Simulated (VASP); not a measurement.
# TlBr (Pm-3m) in VASP: notebook

TlBr is run at these levels: PBEsol, PBE; tasks: single point.

All numbers are computed with VASP 6.6.1; they aren't measurements. Logs are shortened: lines on timing, memory, paths and dates and some standing lists are left out, and cuts for length are marked.

### 1 The cell of the first run

It takes space group Pm-3m (No. 221, cubic). The conventional cell has a = 4.090 Å, b = 4.090 Å, c = 4.090 Å, α = 90.00°, β = 90.00°, γ = 90.00°. Within 4.7 Å of Tl (site symmetry m-3m) lie 8 Br at 3.54 Å and 6 Tl at 4.09 Å. Within 4.7 Å of Br (site symmetry m-3m) lie 8 Tl at 3.54 Å and 6 Br at 4.09 Å.

### 2 Single point, PBEsol (strained)

INCAR reads:

```
PREC = Accurate ; ENCUT = 500
EDIFF = 1E-6 ; ISMEAR = 0
SIGMA = 0.02 ; LREAL = F
LASPH = T ; NELM = 120
ALGO = Normal ; ISIF = 2
LWAVE = F ; LCHARG = F
GGA = PS ; NBANDS = 17
GGA_COMPAT = F
```

KPOINTS reads:

```
Automatic mesh
0
Gamma
  8 8 8
```

POSCAR reads:

```
TlBr
1.0
    4.0902910000      0.0000000000      0.0000000000
    0.0000000000      4.0902910000      0.0000000000
    0.0000000000      0.0000000000      4.0902910000
Tl Br
1 1
Direct
    0.0000000000      0.0000000000      0.0000000000
    0.5000000000      0.5000000000      0.5000000000
```

Potentials or basis: VASP PAW PBE potentials, release 64 (Tl_d, Br).

Command:

```
> cat potpaw_PBE.64/Tl_d/POTCAR potpaw_PBE.64/Br/POTCAR > POTCAR
> mpirun -np 1 vasp_std > vasp.out
```

OUTCAR:

```text
PREC = Accurate
   ENCUT = 500
   EDIFF = 1E-6
   ISMEAR = 0
   LREAL = F
   LASPH = T
   NELM = 120
   ISIF = 2
   GGA = PS

 ion  position               nearest neighbor table
   1  0.000  0.000  0.000-
   2  0.500  0.500  0.500-

  LATTYP: Found a simple cubic cell.
 ALAT       =     4.0902910000

  Lattice vectors:

 A1 = (   4.0902910000,   0.0000000000,   0.0000000000)
 A2 = (   0.0000000000,   4.0902910000,   0.0000000000)
 A3 = (   0.0000000000,   0.0000000000,   4.0902910000)

Analysis of symmetry for initial positions (statically):
=====================================================================
 Subroutine PRICEL returns:
 Original cell was already a primitive cell.

 Routine SETGRP: Setting up the symmetry group for a
 simple cubic supercell.

 Subroutine GETGRP returns: Found 48 space group operations
 (whereof 48 operations were pure point group operations)
 out of a pool of 48 trial point group operations.

The static configuration has the point symmetry O_h .

Analysis of symmetry for dynamics (positions and initial velocities):
=====================================================================
 Subroutine PRICEL returns:
 Original cell was already a primitive cell.

 Routine SETGRP: Setting up the symmetry group for a
 simple cubic supercell.

 Subroutine GETGRP returns: Found 48 space group operations
 (whereof 48 operations were pure point group operations)
 out of a pool of 48 trial point group operations.

The dynamic configuration has the point symmetry O_h .

 Subroutine INISYM returns: Found 48 space group operations
 (whereof 48 operations are pure point group operations),
 and found     1 'primitive' translations

----------------------------------------------------------------------------------------

                                     Primitive cell

  volume of cell :      68.4325

  direct lattice vectors                    reciprocal lattice vectors
     4.090291000  0.000000000  0.000000000     0.244481383  0.000000000  0.000000000
     0.000000000  4.090291000  0.000000000     0.000000000  0.244481383  0.000000000
     0.000000000  0.000000000  4.090291000     0.000000000  0.000000000  0.244481383

  length of vectors
     4.090291000  4.090291000  4.090291000     0.244481383  0.244481383  0.244481383

  position of ions in fractional coordinates (direct lattice)
     0.000000000  0.000000000  0.000000000
     0.500000000  0.500000000  0.500000000

  ion indices of the primitive-cell ions
   primitive index   ion index
                 1           1
                 2           2

----------------------------------------------------------------------------------------

 KPOINTS: Automatic mesh

Automatic generation of k-mesh.
 Grid dimensions read from file:
 generate k-points for:    8    8    8

 Generating k-lattice:

  Cartesian coordinates                     Fractional coordinates (reciprocal lattice)
     0.030560173  0.000000000  0.000000000     0.125000000  0.000000000  0.000000000
     0.000000000  0.030560173  0.000000000     0.000000000  0.125000000  0.000000000
     0.000000000  0.000000000  0.030560173     0.000000000  0.000000000  0.125000000

  Length of vectors
     0.030560173  0.030560173  0.030560173

  Shift w.r.t. Gamma in fractional coordinates (k-lattice)
     0.000000000  0.000000000  0.000000000

 Subroutine IBZKPT returns following result:
 ===========================================

 Found     35 irreducible k-points:

 Following reciprocal coordinates:
            Coordinates               Weight
  0.000000  0.000000  0.000000      1.000000
  0.125000  0.000000  0.000000      6.000000
  0.250000  0.000000  0.000000      6.000000
  0.375000  0.000000  0.000000      6.000000
  0.500000  0.000000  0.000000      3.000000
  0.125000  0.125000  0.000000     12.000000
[... 16 lines left out ...]
  0.375000  0.375000  0.125000     24.000000
  0.500000  0.375000  0.125000     24.000000
 [... further k-points ...]
   k-points           NKPTS =     35   k-points in BZ     NKDIM =     35   number of bands    NBANDS=     17
   number of dos      NEDOS =    301   number of ions     NIONS =      2
   total plane-waves  NPLWV =  27000
   dimension x,y,z NGX =    30 NGY =   30 NGZ =   30
   dimension x,y,z NGXF=    60 NGYF=   60 NGZF=   60
   ions per type =               1   1
   NGX,Y,Z   is equivalent  to a cutoff of  12.19, 12.19, 12.19 a.u.
   NGXF,Y,Z  is equivalent  to a cutoff of  24.39, 24.39, 24.39 a.u.
 SYSTEM =  unknown system
   PREC   = accura    normal or accurate (medium, high low for compatibility)
   ISTART =      0    job   : 0-new  1-cont  2-samecut
   ICHARG =      2    charge: 1-file 2-atom 10-const
   ISPIN  =      1    spin polarized calculation?
   LNONCOLLINEAR =      F non collinear calculations
   LSORBIT =      F    spin-orbit coupling
   LASPH  =      T    aspherical Exc in radial PAW
   ENCUT  =  500.0 eV  36.75 Ry    6.06 a.u.   7.46  7.46  7.46*2*pi/ulx,y,z
   NELM   =    120;   NELMIN=  2; NELMDL= -5     # of ELM steps
   EDIFF  = 0.1E-05   stopping-criterion for ELM
   LREAL  =      F    real-space projection
   EDIFFG = 0.1E-04   stopping-criterion for IOM
   NSW    =      0    number of steps for IOM
   IBRION =     -1    ionic relax: 0-MD 1-quasi-New 2-CG
   NFREE  =      0    steps in history (QN), initial steepest desc. (CG)
   ISIF   =      2    stress and relaxation
   ISYM   =      2    0-nonsym 1-usesym 2-fastsym
   POTIM  = 0.5000    time-step for ionic-motion
   TEBEG  =    0.0;   TEEND  =   0.0 temperature during run
   PSTRESS=    0.0 pullay stress
   NELECT =      20.0000    total number of electrons
   NUPDOWN=      -1.0000    fix difference up-down
   EMIN   =  10.00;   EMAX   =-10.00  energy-range for DOS
   EFERMI =   0.00;   METHOD = LEGACY
   ISMEAR =     0;   SIGMA  =   0.02  broadening in eV -4-tet -1-fermi 0-gaus
   EFERMI_NEDOS =   21; number of points for ismear=-14 and -15
   IALGO  =     38    algorithm
   IMIX   =      4    mixing-type and parameters
     AMIX     =   0.40;   BMIX     =  1.00
     AMIX_MAG =   1.60;   BMIX_MAG =  1.00
  volume/ion in A,a.u.               =      34.22       230.90
  Fermi-wavevector in a.u.,A,eV,Ry     =   1.086419  2.053034 16.059037  1.180306
  Thomas-Fermi vector in A             =   2.222555
   LORBIT       =      0    0 simple, 1 ext, 2 COOP (PROOUT), +10 PAW based schemes
   GGA     = PS    functional components
   LHFCALC =     F    Hartree Fock is set to
   AEXX    =    0.0000 exact exchange contribution
   IVDW    =     0    specifies the selected vdW correction
   LEPSILON=     F    determine dielectric tensor
   LRPA    =     F    only Hartree local field effects (RPA)
 non-spin polarized calculation
 Gauss-broadening in eV      SIGMA  =   0.02
  energy-cutoff  :      500.00
  volume of cell :       68.43
 maximum number of plane-waves:      1763
 NGX is ok and might be reduce to    30

 number of electron      19.9999992 magnetization

 Free energy of the ion-electron system (eV)
  ---------------------------------------------------
  ext. energy  EPLUGINS =         0.00000000
  ---------------------------------------------------
  free energy    TOTEN  =        -5.95614131 eV

  energy without entropy =       -5.95614131  energy(sigma->0) =       -5.95614131

 E-fermi :   1.5426     XC(G=0):  -8.7979

 val. band max:        1.4103176731   @ k =   0.5000   0.0000   0.0000
 cond. band min:       3.3505132506   @ k =   0.5000   0.0000   0.0000
 fundamental gap:      1.9401955775
 Fermi energy:         1.5425535365

 k-point     1 :       0.0000    0.0000    0.0000
  band No.  band energies     occupation
      1     -11.8851      2.00000
      2      -8.5041      2.00000
      3      -8.5041      2.00000
      4      -8.3635      2.00000
      5      -8.3635      2.00000
      6      -8.3635      2.00000
[... 9 lines left out ...]
     16      11.6955      0.00000
     17      14.6888      0.00000

 k-point     2 :       0.1250    0.0000    0.0000
  band No.  band energies     occupation
      1     -11.8596      2.00000
      2      -8.5030      2.00000
      3      -8.4886      2.00000
      4      -8.3702      2.00000
      5      -8.3702      2.00000
      6      -8.3629      2.00000
[... 9 lines left out ...]
     16      12.5808      0.00000
     17      14.3994      0.00000

 k-point     3 :       0.2500    0.0000    0.0000
  band No.  band energies     occupation
      1     -11.7965      2.00000
      2      -8.5004      2.00000
      3      -8.4515      2.00000
      4      -8.3862      2.00000
      5      -8.3862      2.00000
      6      -8.3615      2.00000
[... 9 lines left out ...]
     16      13.2550      0.00000
     17      14.0475      0.00000

 k-point     4 :       0.3750    0.0000    0.0000
  band No.  band energies     occupation
      1     -11.7310      2.00000
      2      -8.4977      2.00000
      3      -8.4153      2.00000
      4      -8.4021      2.00000
      5      -8.4021      2.00000
      6      -8.3601      2.00000
[... 9 lines left out ...]
     16      12.5807      0.00000
     17      14.8455      0.00000
[... 343 lines left out ...]
      1     -11.6406      2.00000
      2      -8.4478      2.00000
      3      -8.4191      2.00000
      4      -8.3865      2.00000
      5      -8.3838      2.00000
      6      -8.3669      2.00000
[... 9 lines left out ...]
     16      12.0462      0.00000
     17      14.0666      0.00000

 k-point    23 :       0.3750    0.3750    0.1250
  band No.  band energies     occupation
      1     -11.6217      2.00000
      2      -8.4362      2.00000
      3      -8.4107      2.00000
      4      -8.4015      2.00000
      5      -8.3804      2.00000
      6      -8.3525      2.00000
[... 9 lines left out ...]
     16      12.1576      0.00000
     17      13.2729      0.00000

 k-point    24 :       0.5000    0.3750    0.1250
  band No.  band energies     occupation
      1     -11.6052      2.00000
      2      -8.4323      2.00000
      3      -8.4130      2.00000
      4      -8.4008      2.00000
      5      -8.3829      2.00000
      6      -8.3382      2.00000
[... 9 lines left out ...]
     16      12.1252      0.00000
     17      13.5243      0.00000

 [... further k-points ...]

------------------------ aborting loop because EDIFF is reached ----------------------------------------

  FORCE on cell =-STRESS in cart. coord.  units (eV):
  Direction    XX          YY          ZZ          XY          YZ          ZX
  --------------------------------------------------------------------------------------
  -------------------------------------------------------------------------------------
  Total       -1.0882731     -1.0882731     -1.0882731     -0.0000000      0.0000000      0.0000000
  in kB      -25.4792030    -25.4792030    -25.4792030     -0.0000000      0.0000000      0.0000000
  external PRESSURE =     -25.4792030 kB  Pullay stress =       0.0000000 kB

 VOLUME and BASIS-vectors are now :
 -----------------------------------------------------------------------------
  energy-cutoff  :      500.00
  volume of cell :       68.43
      direct lattice vectors                 reciprocal lattice vectors
     4.090291000  0.000000000  0.000000000     0.244481383  0.000000000  0.000000000
     0.000000000  4.090291000  0.000000000     0.000000000  0.244481383  0.000000000
     0.000000000  0.000000000  4.090291000     0.000000000  0.000000000  0.244481383

 POSITION                                       TOTAL-FORCE (eV/Angst)
 -----------------------------------------------------------------------------------
      0.00000      0.00000      0.00000         0.000000      0.000000      0.000000
      2.04515      2.04515      2.04515         0.000000      0.000000      0.000000
 -----------------------------------------------------------------------------------
    total drift:                                0.000000     -0.000000     -0.000000

  FREE ENERGIE OF THE ION-ELECTRON SYSTEM (eV)
  ---------------------------------------------------
  free  energy   TOTEN  =        -5.9561413094 eV

  energy  without entropy=       -5.9561413094  energy(sigma->0) =       -5.95614131
```

It took 43 s on 1 thread of Intel Xeon 8259CL, shared host; peak memory 0.19 GiB.

Results:

| Quantity | Value |
| --- | --- |
| Free energy | -5.9561 eV |
| Pressure | -2.5 GPa |
| Band gap on the k mesh | 1.94 eV |

Levels at points of the mesh, in eV from the valence-band top:
| k point | band 8 | band 9 | band 10 | band 11 | band 12 | band 13 |
| --- | --- | --- | --- | --- | --- | --- |
| (0.00, 0.00, 0.00) | -0.97 | -0.97 | -0.97 | 6.90 | 6.90 | 6.90 |
| (0.50, 0.00, 0.00) | -0.54 | -0.54 | 0.00 | 1.94 | 5.71 | 5.71 |
| (0.50, 0.50, 0.00) | -2.43 | -2.43 | -0.46 | 4.72 | 4.72 | 7.10 |
| (0.50, 0.50, 0.50) | -1.55 | -1.55 | -1.55 | 2.35 | 2.35 | 2.35 |

Caveat: the cell differs from its parent crystal (strained); the PAW data sets were made with another functional, which shifts forces and pressure a little; spin-orbit coupling is left out, which moves the levels of the heavy elements. A k mesh can miss the band edges.

### 3 Single point, PBE (strained)

INCAR reads:

```
ALGO = Normal
EDIFF = 1E-6
ENCUT = 500
GGA = PE
GGA_COMPAT = F
ISIF = 2
ISMEAR = 0
LASPH = T
LCHARG = F
LREAL = F
LWAVE = F
NBANDS = 17
NELM = 120
PREC = Accurate
SIGMA = 0.02
```

KPOINTS reads:

```
k-points
0
Gamma
  8 8 8
```

POSCAR reads:

```
TlBr
1.0
    4.1405909000      0.0000000000      0.0000000000
    0.0000000000      4.1405909000      0.0000000000
    0.0000000000      0.0000000000      4.1405909000
Tl Br
1 1
Direct
    0.0000000000      0.0000000000      0.0000000000
    0.5000000000      0.5000000000      0.5000000000
```

Potentials or basis: VASP PAW PBE potentials, release 64 (Tl_d, Br).

Command:

```
> cat potpaw_PBE.64/Tl_d/POTCAR potpaw_PBE.64/Br/POTCAR > POTCAR
> mpirun -np 1 vasp_std > vasp.out
```

OUTCAR:

```text
EDIFF = 1E-6
   ENCUT = 500
   GGA = PE
   ISIF = 2
   ISMEAR = 0
   LASPH = T
   LREAL = F
   NELM = 120
   PREC = Accurate

 ion  position               nearest neighbor table
   1  0.000  0.000  0.000-
   2  0.500  0.500  0.500-

  LATTYP: Found a simple cubic cell.
 ALAT       =     4.1405909000

  Lattice vectors:

 A1 = (   4.1405909000,   0.0000000000,   0.0000000000)
 A2 = (   0.0000000000,   4.1405909000,   0.0000000000)
[... 664 lines left out ...]

------------------------ aborting loop because EDIFF is reached ----------------------------------------

  FORCE on cell =-STRESS in cart. coord.  units (eV):
  Direction    XX          YY          ZZ          XY          YZ          ZX
  --------------------------------------------------------------------------------------
  -------------------------------------------------------------------------------------
  Total       -0.4872266     -0.4872266     -0.4872266     -0.0000000      0.0000000      0.0000000
  in kB      -10.9965024    -10.9965024    -10.9965024     -0.0000000      0.0000000      0.0000000
  external PRESSURE =     -10.9965024 kB  Pullay stress =       0.0000000 kB

 VOLUME and BASIS-vectors are now :
 -----------------------------------------------------------------------------
  energy-cutoff  :      500.00
  volume of cell :       70.99
      direct lattice vectors                 reciprocal lattice vectors
     4.140590900  0.000000000  0.000000000     0.241511423  0.000000000  0.000000000
     0.000000000  4.140590900  0.000000000     0.000000000  0.241511423  0.000000000
     0.000000000  0.000000000  4.140590900     0.000000000  0.000000000  0.241511423

 POSITION                                       TOTAL-FORCE (eV/Angst)
 -----------------------------------------------------------------------------------
      0.00000      0.00000      0.00000         0.000000      0.000000      0.000000
      2.07030      2.07030      2.07030         0.000000      0.000000      0.000000
 -----------------------------------------------------------------------------------
    total drift:                                0.000000     -0.000000     -0.000000

  FREE ENERGIE OF THE ION-ELECTRON SYSTEM (eV)
  ---------------------------------------------------
  free  energy   TOTEN  =        -5.5300069680 eV

  energy  without entropy=       -5.5300069680  energy(sigma->0) =       -5.53000697
```

OSZICAR:

```text
N       E                     dE             d eps       ncg     rms          rms(c)
DAV:   1     0.915656081308E+02    0.91566E+02   -0.92916E+03  1238   0.968E+02
DAV:   2    -0.210208177520E+01   -0.93668E+02   -0.90184E+02  1469   0.210E+02
DAV:   3    -0.586260870561E+01   -0.37605E+01   -0.37490E+01  1394   0.364E+01
DAV:   4    -0.588465873253E+01   -0.22050E-01   -0.22048E-01  1528   0.336E+00
DAV:   5    -0.588487329047E+01   -0.21456E-03   -0.21456E-03  1383   0.321E-01    0.235E+00
DAV:   6    -0.556623734415E+01    0.31864E+00   -0.49587E-01  1241   0.319E+00    0.133E+00
DAV:   7    -0.552971034256E+01    0.36527E-01   -0.16008E-01  1293   0.160E+00    0.793E-01
DAV:   8    -0.553035477124E+01   -0.64443E-03   -0.23919E-02  1315   0.910E-01    0.188E-01
DAV:   9    -0.552979658425E+01    0.55819E-03   -0.25706E-03  1350   0.228E-01    0.993E-02
DAV:  10    -0.553001580695E+01   -0.21922E-03   -0.54225E-04  1269   0.106E-01    0.442E-02
DAV:  11    -0.553000574374E+01    0.10063E-04   -0.42105E-05  1468   0.369E-02    0.100E-02
DAV:  12    -0.553000679409E+01   -0.10503E-05   -0.24759E-06  1282   0.860E-03    0.328E-03
DAV:  13    -0.553000696801E+01   -0.17392E-06   -0.24848E-07  1018   0.305E-03
   1 F= -.55300070E+01 E0= -.55300070E+01  d E =-.781388E-11
```

stdout:

```text
POSCAR found type information on POSCAR TlBr
 POSCAR found :  2 types and       2 ions
 scaLAPACK will be used
 LDA part: xc-table for (Slater+PW92), standard interpolation
 POSCAR, INCAR and KPOINTS ok, starting setup
 FFT: planning ... GRIDC
 FFT: planning ... GRID_SOFT
 FFT: planning ... GRID
 WAVECAR not read
 entering main loop
```

Wall time 48 s (1 thread of Intel Xeon 8259CL, shared host); peak memory 0.19 GiB.

Results:

```yaml
Free_energy: -5.5300 eV
Pressure: -1.1 GPa
Band_gap_on_the_k_mesh: 2.14 eV
```

Levels at points of the mesh, in eV from the valence-band top:
| k point | band 8 | band 9 | band 10 | band 11 | band 12 | band 13 |
| --- | --- | --- | --- | --- | --- | --- |
| (0.00, 0.00, 0.00) | -0.83 | -0.83 | -0.83 | 6.82 | 6.82 | 6.82 |
| (0.50, 0.00, 0.00) | -0.44 | -0.44 | 0.00 | 2.14 | 5.76 | 5.76 |
| (0.50, 0.50, 0.00) | -2.17 | -2.17 | -0.36 | 4.74 | 4.74 | 7.02 |
| (0.50, 0.50, 0.50) | -1.37 | -1.37 | -1.37 | 2.57 | 2.57 | 2.57 |

Caveat: the cell differs from its parent crystal (strained); spin-orbit coupling is left out, which moves the levels of the heavy elements.
